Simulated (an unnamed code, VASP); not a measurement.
One calculation of Ge, two programs

File INCAR:

```
SYSTEM = Ge
PREC = Accurate
ENCUT = 600
EDIFF = 1E-7
ISMEAR = -1
SIGMA = 0.05
LREAL = .False.
LASPH = .True.
NELM = 60
ALGO = Normal
ISIF = 3
LWAVE = .False.
LCHARG = .False.
GGA = PE
IBRION = 2
NSW = 45
EDIFFG = -0.005
```

KPOINTS

```
Automatic mesh
0
Gamma
  16 16 9
  0 0 0
```

POSCAR

```
Ge
1.0
    3.0014039212      0.0000000000      0.0000000000
   -1.5007019606      2.5992920427      0.0000000000
    0.0000000000      0.0000000000      4.9399040589
Ge
2
Direct
    0.3333333333      0.6666666667      0.2500000000
    0.6666666667      0.3333333333      0.7500000000
```

Input for the unnamed code:

```yaml
crystal:
  lattice:
    - [3.0014039212, 0.0, 0.0]
    - [-1.5007019606, 2.5992920427, 0.0]
    - [0.0, 0.0, 4.9399040589]
  atoms:
    - { symbol: Ge, position: [0.3333333333, 0.6666666667, 0.25] }
    - { symbol: Ge, position: [0.6666666667, 0.3333333333, 0.75] }
kpoints:
  mp_grid: { grid: [16, 16, 9] }
scf:
  occupations: { method: fermi_dirac, width: 0.05 }
hamiltonian:
  xc: pbe
  pseudopotentials: { kind: all_electron, lapw: { basis_error: 0.0005 } }
output:
  forces: true
  stress: true
  eigenvalues: true
  populations: true
relax:
  f_tol: 0.005
  max_steps: 25
  cell: {}
```

Alike in both runs: task relaxation of cell and atoms; functional PBE; k mesh 16 × 16 × 9; occupations fermi-dirac, width 0.05 eV; no spin polarisation.

|  | VASP | unnamed code |
| --- | --- | --- |
| version | VASP 6.6.1 | unnamed code |
| potentials or method | VASP PAW PBE potentials, release 64 (Ge_d), cutoff 600 eV | all-electron LAPW, scalar-relativistic |

|  | VASP | unnamed code | unnamed code less VASP |
| --- | --- | --- | --- |
| relaxed volume (Å³/atom) | 19.28 | 19.27 | -0.011 |
| relaxed length of the cell vector where the two differ most in proportion (Å) | 4.941 | 4.940 | -0.0010 |

The unnamed code ran all-electron here, and VASP with PAW potentials.

Cost of the runs:

- unnamed code: 38 s of wall time on 1 thread of an Arm Neoverse V2, started by `dft run input.yaml --threads 1 --pin off --max-ram 3072MiB --backend cpu --events-out ev --progress --plain --runs-dir out`.

Each time is that of a single run on a host shared with other jobs, which can slow it. The unnamed code's time covers its whole relaxation, of 2 steps. The unnamed code was a development build. These times show the scale of the cost.
